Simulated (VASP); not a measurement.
# WSe2 in VASP: a series of runs, part 2 of 3

VASP 6.6.1. The steps go on from the part before.

**3. Single point, r2SCAN**

POSCAR

```
WSe2
1.0
    3.1222988167      0.0000000000      0.0000000000
   -1.5611494084      2.7039900934      0.0000000000
    0.0000000000      0.0000000000     18.8110946297
W Se
1 2
Direct
    0.0000000000      0.0000000000      0.0000000000
    0.3333333333      0.6666666667      0.0997865200
    0.3333333333      0.6666666667      0.9002134800
```

INCAR.step1

```
PREC = Accurate ; ENCUT = 520
ISMEAR = 0 ; SIGMA = 0.05
LREAL = False ; LASPH = True
NELM = 60 ; NBANDS = 20
GGA = PE ; ALGO = Normal
EDIFF = 1E-4 ; LWAVE = True
LCHARG = False
```

INCAR.step2

```
PREC = Accurate ; ENCUT = 520
EDIFF = 1E-6 ; ISMEAR = 0
SIGMA = 0.05 ; LREAL = False
LASPH = True ; NELM = 60
ALGO = Normal ; ISIF = 2
LWAVE = False ; LCHARG = False
METAGGA = R2SCAN ; LMIXTAU = True
NBANDS = 20 ; ISTART = 1
```

KPOINTS

```
regular mesh
0
Gamma
  12 12 2
```

Potentials or basis: VASP PAW PBE potentials, release 64 (W_sv, Se).

The run is started by

```console
cat potpaw_PBE.64/W_sv/POTCAR potpaw_PBE.64/Se/POTCAR > POTCAR
cp INCAR.step1 INCAR
mpirun -np 1 vasp_std > vasp.out
cp INCAR.step2 INCAR
mpirun -np 1 vasp_std > vasp.out
```

OUTCAR:

```text
PREC = Accurate
   ENCUT = 520
   EDIFF = 1E-6
   ISMEAR = 0
   LREAL = False
   LASPH = True
   NELM = 60
   ISIF = 2
   METAGGA = R2SCAN
   ISTART = 1

 ion  position               nearest neighbor table
   1  0.000  0.000  0.000-   2 2.60   3 2.60   2 2.60   3 2.60   2 2.60   3 2.60
   2  0.333  0.667  0.100-   1 2.60   1 2.60   1 2.60
   3  0.333  0.667  0.900-   1 2.60   1 2.60   1 2.60

  LATTYP: Found a hexagonal cell.
 ALAT       =     3.1222988167
 C/A-ratio  =     6.0247579537

  Lattice vectors:

 A1 = (   3.1222988167,   0.0000000000,   0.0000000000)
 A2 = (  -1.5611494084,   2.7039900934,   0.0000000000)
 A3 = (   0.0000000000,   0.0000000000,  18.8110946297)

Analysis of symmetry for initial positions (statically):
=====================================================================
 Subroutine PRICEL returns:
 Original cell was already a primitive cell.

 Routine SETGRP: Setting up the symmetry group for a
 hexagonal supercell.

 Subroutine GETGRP returns: Found 12 space group operations
 (whereof 12 operations were pure point group operations)
 out of a pool of 24 trial point group operations.

The static configuration has the point symmetry D_3h.

Analysis of symmetry for dynamics (positions and initial velocities):
=====================================================================
 Subroutine PRICEL returns:
 Original cell was already a primitive cell.

 Routine SETGRP: Setting up the symmetry group for a
 hexagonal supercell.

 Subroutine GETGRP returns: Found 12 space group operations
 (whereof 12 operations were pure point group operations)
 out of a pool of 24 trial point group operations.

The dynamic configuration has the point symmetry D_3h.

 Subroutine INISYM returns: Found 12 space group operations
 (whereof 12 operations are pure point group operations),
 and found     1 'primitive' translations

----------------------------------------------------------------------------------------

                                     Primitive cell

  volume of cell :     158.8158

  direct lattice vectors                    reciprocal lattice vectors
     3.122298817  0.000000000  0.000000000     0.320276840  0.184911920  0.000000000
    -1.561149408  2.703990093  0.000000000     0.000000000  0.369823840  0.000000000
     0.000000000  0.000000000 18.811094630     0.000000000  0.000000000  0.053160117

  length of vectors
     3.122298817  3.122298817 18.811094630     0.369823840  0.369823840  0.053160117

  position of ions in fractional coordinates (direct lattice)
     0.000000000  0.000000000  0.000000000
     0.333333333  0.666666667  0.099786520
     0.333333333  0.666666667  0.900213480

  ion indices of the primitive-cell ions
   primitive index   ion index
                 1           1
                 2           2
                 3           3

----------------------------------------------------------------------------------------

 KPOINTS: regular mesh

Automatic generation of k-mesh.
 Grid dimensions read from file:
 generate k-points for:   12   12    2

 Generating k-lattice:

  Cartesian coordinates                     Fractional coordinates (reciprocal lattice)
     0.026689737  0.015409327  0.000000000     0.083333333  0.000000000  0.000000000
     0.000000000  0.030818653  0.000000000     0.000000000  0.083333333  0.000000000
     0.000000000  0.000000000  0.026580059     0.000000000  0.000000000  0.500000000

  Length of vectors
     0.030818653  0.030818653  0.026580059

  Shift w.r.t. Gamma in fractional coordinates (k-lattice)
     0.000000000  0.000000000  0.000000000

 Subroutine IBZKPT returns following result:
 ===========================================

 Found     38 irreducible k-points:

 Following reciprocal coordinates:
            Coordinates               Weight
  0.000000  0.000000  0.000000      1.000000
  0.083333  0.000000  0.000000      6.000000
  0.166667  0.000000  0.000000      6.000000
  0.250000  0.000000  0.000000      6.000000
  0.333333  0.000000  0.000000      6.000000
  0.416667  0.000000  0.000000      6.000000
[... 16 lines left out ...]
  0.250000  0.000000  0.500000      6.000000
  0.333333  0.000000  0.500000      6.000000
 [... further k-points ...]
   k-points           NKPTS =     38   k-points in BZ     NKDIM =     38   number of bands    NBANDS=     20
   number of dos      NEDOS =    301   number of ions     NIONS =      3
   total plane-waves  NPLWV =  80640
   dimension x,y,z NGX =    24 NGY =   24 NGZ =  140
   dimension x,y,z NGXF=    48 NGYF=   48 NGZF=  280
   ions per type =               1   2
   NGX,Y,Z   is equivalent  to a cutoff of  12.78, 12.78, 12.37 a.u.
   NGXF,Y,Z  is equivalent  to a cutoff of  25.56, 25.56, 24.75 a.u.
 SYSTEM =  unknown system
   PREC   = accura    normal or accurate (medium, high low for compatibility)
   ISTART =      1    job   : 0-new  1-cont  2-samecut
   ICHARG =      0    charge: 1-file 2-atom 10-const
   ISPIN  =      1    spin polarized calculation?
   LNONCOLLINEAR =      F non collinear calculations
   LSORBIT =      F    spin-orbit coupling
   LASPH  =      T    aspherical Exc in radial PAW
   ENCUT  =  520.0 eV  38.22 Ry    6.18 a.u.   5.81  5.81 34.98*2*pi/ulx,y,z
   NELM   =     60;   NELMIN=  2; NELMDL=  0     # of ELM steps
   EDIFF  = 0.1E-05   stopping-criterion for ELM
   LREAL  =      F    real-space projection
   EDIFFG = 0.1E-04   stopping-criterion for IOM
   NSW    =      0    number of steps for IOM
   IBRION =     -1    ionic relax: 0-MD 1-quasi-New 2-CG
   NFREE  =      0    steps in history (QN), initial steepest desc. (CG)
   ISIF   =      2    stress and relaxation
   ISYM   =      2    0-nonsym 1-usesym 2-fastsym
   POTIM  = 0.5000    time-step for ionic-motion
   TEBEG  =    0.0;   TEEND  =   0.0 temperature during run
   PSTRESS=    0.0 pullay stress
   NELECT =      26.0000    total number of electrons
   NUPDOWN=      -1.0000    fix difference up-down
   EMIN   =  10.00;   EMAX   =-10.00  energy-range for DOS
   EFERMI =   0.00;   METHOD = LEGACY
   ISMEAR =     0;   SIGMA  =   0.05  broadening in eV -4-tet -1-fermi 0-gaus
   EFERMI_NEDOS =   21; number of points for ismear=-14 and -15
   IALGO  =     38    algorithm
   IMIX   =      4    mixing-type and parameters
     AMIX     =   0.40;   BMIX     =  1.00
     AMIX_MAG =   1.60;   BMIX_MAG =  1.00
  volume/ion in A,a.u.               =      52.94       357.25
  Fermi-wavevector in a.u.,A,eV,Ry     =   0.895574  1.692389 10.912587  0.802053
  Thomas-Fermi vector in A             =   2.017923
   LORBIT       =      0    0 simple, 1 ext, 2 COOP (PROOUT), +10 PAW based schemes
   METAGGA = R2SCAN    functional components
   LHFCALC =     F    Hartree Fock is set to
   AEXX    =    0.0000 exact exchange contribution
   IVDW    =     0    specifies the selected vdW correction
   LEPSILON=     F    determine dielectric tensor
   LRPA    =     F    only Hartree local field effects (RPA)
 non-spin polarized calculation
 Gauss-broadening in eV      SIGMA  =   0.05
  energy-cutoff  :      520.00
  volume of cell :      158.82
 maximum number of plane-waves:      4312
 NGX is ok and might be reduce to    24

 number of electron      25.9999997 magnetization

 Free energy of the ion-electron system (eV)
  ---------------------------------------------------
  ext. energy  EPLUGINS =         0.00000000
  ---------------------------------------------------
  free energy    TOTEN  =       -81.06236631 eV

  energy without entropy =      -81.06236631  energy(sigma->0) =      -81.06236631

 E-fermi :  -0.6586     XC(G=0):  -4.7323

 val. band max:       -0.9310342788   @ k =   0.3333   0.3333   0.0000
 cond. band min:       0.2163601700   @ k =   0.1667   0.1667   0.0000
 fundamental gap:      1.1473944489
 Fermi energy:        -0.6586421549

 k-point     1 :       0.0000    0.0000    0.0000
  band No.  band energies     occupation
      1     -76.7818      2.00000
      2     -40.4462      2.00000
      3     -40.0930      2.00000
      4     -40.0930      2.00000
      5     -16.4503      2.00000
      6     -15.5580      2.00000
[... 12 lines left out ...]
     19       4.1786      0.00000
[... 513 lines left out ...]
      4     -40.1645      2.00000
      5     -14.6945      2.00000
      6     -14.3787      2.00000
[... 12 lines left out ...]
     19       6.1541      0.00000
     20       6.4080      0.00000

 [... further k-points ...]

------------------------ aborting loop because EDIFF is reached ----------------------------------------

  FORCE on cell =-STRESS in cart. coord.  units (eV):
  Direction    XX          YY          ZZ          XY          YZ          ZX
  --------------------------------------------------------------------------------------
  -------------------------------------------------------------------------------------
  Total        3.4591126      3.4591126     -8.2152947     -0.0000000      0.0000000     -0.0000000
  in kB       34.8964825     34.8964825    -82.8781601     -0.0000000      0.0000000     -0.0000000
  external PRESSURE =      -4.3617317 kB  Pullay stress =       0.0000000 kB

 VOLUME and BASIS-vectors are now :
 -----------------------------------------------------------------------------
  energy-cutoff  :      520.00
  volume of cell :      158.82
      direct lattice vectors                 reciprocal lattice vectors
     3.122298817  0.000000000  0.000000000     0.320276840  0.184911920  0.000000000
    -1.561149408  2.703990093  0.000000000     0.000000000  0.369823840  0.000000000
     0.000000000  0.000000000 18.811094630     0.000000000  0.000000000  0.053160117

 POSITION                                       TOTAL-FORCE (eV/Angst)
 -----------------------------------------------------------------------------------
      0.00000      0.00000      0.00000        -0.000000      0.000000      0.000000
     -0.00000      1.80266      1.87709         0.000000      0.000000     -2.185312
     -0.00000      1.80266     16.93400         0.000000     -0.000000      2.185312
 -----------------------------------------------------------------------------------
    total drift:                                0.000000     -0.000000     -0.000000

  FREE ENERGIE OF THE ION-ELECTRON SYSTEM (eV)
  ---------------------------------------------------
  free  energy   TOTEN  =       -81.0623663093 eV

  energy  without entropy=      -81.0623663093  energy(sigma->0) =      -81.06236631
```

Run time: 4.7 min. Hardware: 1 thread of AMD EPYC 9R45 (Zen 5), shared host; peak memory 0.34 GiB.

Results:

- Free energy: -81.0624 eV
- Largest force: 2.185 eV/Å
- Band gap on the k mesh: 1.15 eV (least direct gap 1.57 eV)

Forces in eV/Å, atoms in the order of the input:
```
W    0.000  0.000  0.000
Se   0.000  0.000 -2.185
Se   0.000  0.000  2.185
```

Caveat: there is no dipole correction, which matters where the two faces differ; the PAW data sets were made with another functional, which shifts forces and pressure a little; spin-orbit coupling is left out, which moves the levels of the heavy elements.

**4. Single point, r2SCAN**

POSCAR

```
WSe2
1.0
    3.4114494262      0.0000000000      0.0000000000
   -1.7057247131      2.9544018668      0.0000000000
    0.0000000000      0.0000000000     15.7574204158
W Se
1 2
Direct
    0.0000000000      0.0000000000      0.0000000000
    0.3333333333      0.6666666667      0.0997865200
    0.3333333333      0.6666666667      0.9002134800
```

INCAR.step1

```
SYSTEM = WSe2
  ALGO = Normal
  EDIFF = 1E-4
  ENCUT = 520
  GGA = PE
  ISMEAR = 0
  LASPH = .TRUE.
  LCHARG = .FALSE.
  LREAL = .FALSE.
  LWAVE = .TRUE.
  NBANDS = 20
  NELM = 80
  PREC = Accurate
  SIGMA = 0.05
```

INCAR.step2

```
SYSTEM = WSe2
  ALGO = Normal
  EDIFF = 1E-7
  ENCUT = 520
  ISIF = 2
  ISMEAR = 0
  ISTART = 1
  LASPH = .TRUE.
  LCHARG = .FALSE.
  LMIXTAU = .TRUE.
  LREAL = .FALSE.
  LWAVE = .FALSE.
  METAGGA = R2SCAN
  NBANDS = 20
  NELM = 80
  PREC = Accurate
  SIGMA = 0.05
```

KPOINTS

```
k-points
0
G
  12 12 2
  0 0 0
```

Potentials or basis: VASP PAW PBE potentials, release 64 (W_sv, Se).

The run is started by

```console
cat potpaw_PBE.64/W_sv/POTCAR potpaw_PBE.64/Se/POTCAR > POTCAR
cp INCAR.step1 INCAR
mpirun -np 1 vasp_std > vasp.out
cp INCAR.step2 INCAR
mpirun -np 1 vasp_std > vasp.out
```

OUTCAR:

```text
SYSTEM = WSe2
   EDIFF = 1E-7
   ENCUT = 520
   ISIF = 2
   ISMEAR = 0
   ISTART = 1
   LASPH = .TRUE.
   LREAL = .FALSE.
   METAGGA = R2SCAN
   NELM = 80
   PREC = Accurate

 ion  position               nearest neighbor table
   1  0.000  0.000  0.000-   2 2.52   3 2.52   2 2.52   3 2.52   2 2.52   3 2.52
   2  0.333  0.667  0.100-   1 2.52   1 2.52   1 2.52
   3  0.333  0.667  0.900-   1 2.52   1 2.52   1 2.52

  LATTYP: Found a hexagonal cell.
 ALAT       =     3.4114494262
 C/A-ratio  =     4.6189810978

  Lattice vectors:

 A1 = (   3.4114494262,   0.0000000000,   0.0000000000)
 A2 = (  -1.7057247131,   2.9544018668,   0.0000000000)
 A3 = (   0.0000000000,   0.0000000000,  15.7574204158)

Analysis of symmetry for initial positions (statically):
=====================================================================
 Subroutine PRICEL returns:
 Original cell was already a primitive cell.

 Routine SETGRP: Setting up the symmetry group for a
 hexagonal supercell.

 Subroutine GETGRP returns: Found 12 space group operations
[... 164 lines left out ...]
  free energy    TOTEN  =       -81.61660294 eV

  energy without entropy =      -81.61660294  energy(sigma->0) =      -81.61660294

 E-fermi :  -0.6210     XC(G=0):  -4.8839

 val. band max:       -0.9748487344   @ k =   0.0000   0.0000   0.5000
 cond. band min:      -0.0826364754   @ k =   0.3333   0.3333   0.0000
 fundamental gap:      0.8922122591
 Fermi energy:        -0.6210019851

 k-point     1 :       0.0000    0.0000    0.0000
  band No.  band energies     occupation
      1     -77.2409      2.00000
      2     -40.7781      2.00000
      3     -40.7781      2.00000
      4     -40.7713      2.00000
      5     -16.5488      2.00000
      6     -14.9183      2.00000
[... 541 lines left out ...]
     19       6.0286      0.00000
     20       6.0888      0.00000

 [... further k-points ...]

------------------------ aborting loop because EDIFF is reached ----------------------------------------

  FORCE on cell =-STRESS in cart. coord.  units (eV):
  Direction    XX          YY          ZZ          XY          YZ          ZX
  --------------------------------------------------------------------------------------
  -------------------------------------------------------------------------------------
  Total       -1.2431801     -1.2431801      3.5209539      0.0000000      0.0000000      0.0000000
  in kB      -12.5415441    -12.5415441     35.5203541      0.0000000      0.0000000      0.0000000
  external PRESSURE =       3.4790887 kB  Pullay stress =       0.0000000 kB

 VOLUME and BASIS-vectors are now :
 -----------------------------------------------------------------------------
  energy-cutoff  :      520.00
  volume of cell :      158.82
      direct lattice vectors                 reciprocal lattice vectors
     3.411449426  0.000000000  0.000000000     0.293130536  0.169238994  0.000000000
    -1.705724713  2.954401867  0.000000000     0.000000000  0.338477988  0.000000000
     0.000000000  0.000000000 15.757420416     0.000000000  0.000000000  0.063462164

 POSITION                                       TOTAL-FORCE (eV/Angst)
 -----------------------------------------------------------------------------------
      0.00000      0.00000      0.00000         0.000000     -0.000000      0.000000
     -0.00000      1.96960      1.57238        -0.000000      0.000000      1.123856
     -0.00000      1.96960     14.18504        -0.000000      0.000000     -1.123856
 -----------------------------------------------------------------------------------
    total drift:                               -0.000000      0.000000     -0.000000

  FREE ENERGIE OF THE ION-ELECTRON SYSTEM (eV)
  ---------------------------------------------------
  free  energy   TOTEN  =       -81.6166029356 eV

  energy  without entropy=      -81.6166029356  energy(sigma->0) =      -81.61660294
```

OUTCAR.step1:

```text
SYSTEM = WSe2
   EDIFF = 1E-4
   ENCUT = 520
   GGA = PE
   ISMEAR = 0
   LASPH = .TRUE.
   LREAL = .FALSE.
   NELM = 80
[... 776 lines left out ...]
      0.00000      0.00000      0.00000         0.000000      0.000000      0.000000
     -0.00000      1.96960      1.57238        -0.000000     -0.000000      1.404758
     -0.00000      1.96960     14.18504        -0.000000     -0.000000     -1.404758
 -----------------------------------------------------------------------------------
    total drift:                                0.000000     -0.000000     -0.000000

  FREE ENERGIE OF THE ION-ELECTRON SYSTEM (eV)
  ---------------------------------------------------
  free  energy   TOTEN  =       -21.4625619579 eV

  energy  without entropy=      -21.4625619579  energy(sigma->0) =      -21.46256196
```

OSZICAR.step1:

```text
N       E                     dE             d eps       ncg     rms          rms(c)
DAV:   1     0.168078980249E+03    0.16808E+03   -0.11847E+04  1808   0.110E+03
DAV:   2    -0.975229897009E+01   -0.17783E+03   -0.17255E+03  1948   0.257E+02
DAV:   3    -0.222695003710E+02   -0.12517E+02   -0.12432E+02  2056   0.630E+01
DAV:   4    -0.224802770630E+02   -0.21078E+00   -0.21041E+00  1884   0.910E+00
DAV:   5    -0.224840360661E+02   -0.37590E-02   -0.37587E-02  1904   0.132E+00    0.207E+01
DAV:   6    -0.216375623060E+02    0.84647E+00   -0.56570E+00  1648   0.146E+01    0.702E+00
DAV:   7    -0.215271798735E+02    0.11038E+00   -0.14990E+00  1636   0.645E+00    0.420E+00
DAV:   8    -0.214642089245E+02    0.62971E-01   -0.27198E-01  1800   0.334E+00    0.547E-01
DAV:   9    -0.214634783091E+02    0.73062E-03   -0.13640E-02  1916   0.706E-01    0.349E-01
DAV:  10    -0.214627939160E+02    0.68439E-03   -0.23983E-03  1776   0.342E-01    0.481E-02
DAV:  11    -0.214626464871E+02    0.14743E-03   -0.24635E-04  1788   0.101E-01    0.461E-02
DAV:  12    -0.214625619579E+02    0.84529E-04   -0.80314E-05  1336   0.427E-02
   1 F= -.21462562E+02 E0= -.21462562E+02  d E =-.100115E-20
```

It took 7 min on 1 thread of AMD EPYC 9R45 (Zen 5), shared host; peak memory 0.37 GiB.

What came out:

- Free energy: -81.6166 eV
- Largest force: 1.124 eV/Å
- Band gap on the k mesh: 0.89 eV (least direct gap 1.21 eV)

Forces in eV/Å, atoms in the order of the input:
```
W    0.000  0.000  0.000
Se   0.000  0.000  1.124
Se   0.000  0.000 -1.124
```

Caveat: there is no dipole correction, which matters where the two faces differ; the PAW data sets were made with another functional, which shifts forces and pressure a little; spin-orbit coupling is left out, which moves the levels of the heavy elements.

[end of part 2 of 3]
